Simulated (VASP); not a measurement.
# MgC6 (P6/mmm) in VASP: a series of runs, part 2 of 2

VASP 6.6.1. The steps go on from the part before.

## 4. Single point, PBE

This run uses another cell than the first one, of 17.84 Å³/atom.

INCAR reads:

```
SYSTEM = MgC6
ALGO     = Normal         ! electronic algorithm
EDIFF    = 1E-7           ! SCF threshold, eV
ENCUT    = 520            ! plane-wave cutoff, eV
GGA      = PE             ! functional
ISIF     = 2              ! what is computed and relaxed
ISMEAR   = 0              ! smearing method
LASPH    = .True.         ! aspherical terms in the spheres
LCHARG   = .False.        ! write CHGCAR
LREAL    = .False.        ! projectors in reciprocal space
LWAVE    = .False.        ! write WAVECAR
NBANDS   = 22             ! bands
NELM     = 100            ! most SCF steps
PREC     = Accurate       ! precision mode
SIGMA    = 0.2            ! smearing width, eV
```

KPOINTS reads:

```
k-points
0
Gamma
  6 6 4
  0 0 0
```

POSCAR reads:

```
MgC6
1.0
    4.2646903740      0.0000000000      0.0000000000
   -2.1323451870      3.6933302032      0.0000000000
    0.0000000000      0.0000000000      7.9302211239
Mg C
1 6
Direct
    0.0000000000      0.0000000000      0.0000000000
    0.3333219646      0.0000000000      0.5000000000
    0.6666780354      0.0000000000      0.5000000000
    0.0000000000      0.3333219646      0.5000000000
    0.0000000000      0.6666780354      0.5000000000
    0.6666780354      0.6666780354      0.5000000000
    0.3333219646      0.3333219646      0.5000000000
```

Potentials or basis: VASP PAW PBE potentials, release 64 (Mg, C).

Run with:

```console
$ cat potpaw_PBE.64/Mg/POTCAR potpaw_PBE.64/C/POTCAR > POTCAR
$ mpirun -np 1 vasp_std > vasp.out
```

OUTCAR:

```text
SYSTEM = MgC6
   EDIFF = 1E-7
   ENCUT = 520
   GGA = PE
   ISIF = 2
   ISMEAR = 0
   LASPH = .True.
   LREAL = .False.
   NELM = 100
   PREC = Accurate

 ion  position               nearest neighbor table
   1  0.000  0.000  0.000-
   2  0.333  0.000  0.500-   5 1.42   7 1.42   3 1.42
   3  0.667  0.000  0.500-   4 1.42   6 1.42   2 1.42
   4  0.000  0.333  0.500-   7 1.42   3 1.42   5 1.42
   5  0.000  0.667  0.500-   6 1.42   2 1.42   4 1.42
   6  0.667  0.667  0.500-   5 1.42   3 1.42   7 1.42
   7  0.333  0.333  0.500-   4 1.42   2 1.42   6 1.42

[... 729 lines left out ...]
  Total        0.3716924      0.3716924     -0.1733073      0.0000000     -0.0000000      0.0000000
  in kB        4.7676382      4.7676382     -2.2229846      0.0000000     -0.0000000      0.0000000
  external PRESSURE =       2.4374306 kB  Pullay stress =       0.0000000 kB

 VOLUME and BASIS-vectors are now :
 -----------------------------------------------------------------------------
  energy-cutoff  :      520.00
  volume of cell :      124.91
      direct lattice vectors                 reciprocal lattice vectors
     4.264690374  0.000000000  0.000000000     0.234483611  0.135379176  0.000000000
    -2.132345187  3.693330203  0.000000000     0.000000000  0.270758352  0.000000000
     0.000000000  0.000000000  7.930221124     0.000000000  0.000000000  0.126099889

 POSITION                                       TOTAL-FORCE (eV/Angst)
 -----------------------------------------------------------------------------------
      0.00000      0.00000      0.00000        -0.000000      0.000000      0.000000
      1.42151      0.00000      3.96511        -0.010383     -0.000000      0.000000
      2.84318      0.00000      3.96511         0.010383      0.000000      0.000000
     -0.71076      1.23107      3.96511         0.005191     -0.008992      0.000000
     -1.42159      2.46226      3.96511        -0.005191      0.008992     -0.000000
      1.42159      2.46226      3.96511         0.005191      0.008992     -0.000000
      0.71076      1.23107      3.96511        -0.005191     -0.008992      0.000000
 -----------------------------------------------------------------------------------
    total drift:                                0.000000      0.000000     -0.000000

  FREE ENERGIE OF THE ION-ELECTRON SYSTEM (eV)
  ---------------------------------------------------
  free  energy   TOTEN  =       -55.6721381985 eV

  energy  without entropy=      -55.6613783768  energy(sigma->0) =      -55.66675829
```

OSZICAR:

```text
N       E                     dE             d eps       ncg     rms          rms(c)
DAV:   1     0.138546048757E+03    0.13855E+03   -0.11435E+04   924   0.983E+02
DAV:   2    -0.450031613376E+02   -0.18355E+03   -0.17529E+03  1294   0.210E+02
DAV:   3    -0.620854781889E+02   -0.17082E+02   -0.16764E+02  1194   0.677E+01
DAV:   4    -0.623891101925E+02   -0.30363E+00   -0.30237E+00  1204   0.105E+01
DAV:   5    -0.623959817381E+02   -0.68715E-02   -0.68652E-02  1242   0.142E+00    0.124E+01
DAV:   6    -0.561329166557E+02    0.62631E+01   -0.24571E+01  1068   0.115E+01    0.655E+00
DAV:   7    -0.557631416011E+02    0.36978E+00   -0.70123E-01  1194   0.396E+00    0.375E+00
DAV:   8    -0.556737418346E+02    0.89400E-01   -0.32073E-01  1076   0.278E+00    0.472E-01
DAV:   9    -0.556714661604E+02    0.22757E-02   -0.14758E-02  1086   0.582E-01    0.106E-01
DAV:  10    -0.556721483651E+02   -0.68220E-03   -0.17837E-03  1106   0.209E-01    0.644E-02
DAV:  11    -0.556721315992E+02    0.16766E-04   -0.25002E-04  1112   0.768E-02    0.909E-03
DAV:  12    -0.556721381329E+02   -0.65337E-05   -0.15655E-05  1132   0.193E-02    0.516E-03
DAV:  13    -0.556721381353E+02   -0.23399E-08   -0.27912E-06  1160   0.711E-03    0.131E-03
DAV:  14    -0.556721381985E+02   -0.63246E-07   -0.17739E-07  1050   0.175E-03
   1 F= -.55672138E+02 E0= -.55666758E+02  d E =-.107598E-01
```

Wall time 45 s (1 thread of Intel Xeon Platinum 8488C (Sapphire Rapids), shared host); peak memory 0.25 GiB.

Results:

```
Free energy            : -55.6721 eV
Pressure               : 0.2 GPa
Largest force          : 0.010 eV/Å
Band gap on the k mesh : zero (bands 13 and 14 overlap by 0.35 eV)
```

Forces in eV/Å, atoms in the order of the input:
```
Mg   0.000  0.000  0.000
C   -0.010  0.000  0.000
C    0.010  0.000  0.000
C    0.005 -0.009  0.000
C   -0.005  0.009  0.000
C    0.005  0.009  0.000
C   -0.005 -0.009  0.000
```

Stress tensor (GPa, compression positive):
```
 0.48  0.00  0.00
 0.00  0.48  0.00
 0.00  0.00 -0.22
```

## 5. Overview

| task | cell | k mesh | cutoff (eV) | smearing | gap on the mesh (eV) | pressure (GPa) | largest force (eV/Å) |
| --- | --- | --- | --- | --- | --- | --- | --- |
| relaxation of cell and atoms | relaxed from a = 4.329, b = 4.329, c = 4.682 Å, angles 90.0, 90.0, 120.0°, 7 atoms, atomic positions A | 12 × 12 × 8 | 600 | gaussian 0.1 eV | none | 0.0 | - |
| single point | a = 4.329, b = 4.329, c = 4.682 Å, angles 90.0, 90.0, 120.0°, 7 atoms, atomic positions A | 6 × 6 × 4 | 520 | gaussian 0.1 eV | none | -2.3 | 0.33 |
| single point | a = 4.265, b = 4.265, c = 7.930 Å, angles 90.0, 90.0, 120.0°, 7 atoms, atomic positions B | 6 × 6 × 4 | 520 | gaussian 0.2 eV | none | 0.2 | 0.01 |

Alike in all rows: level PBE; potentials or basis VASP PAW PBE potentials, release 64 (Mg, C); no spin polarisation.

Caveats: the volume moved by over 15 % at a fixed basis, so the end points are rough (at least some runs); the stress differs along the axes, from -4 to 1 GPa (at least some runs).

Total energies depend on the potentials used, so only differences within one code and one set of settings carry meaning.
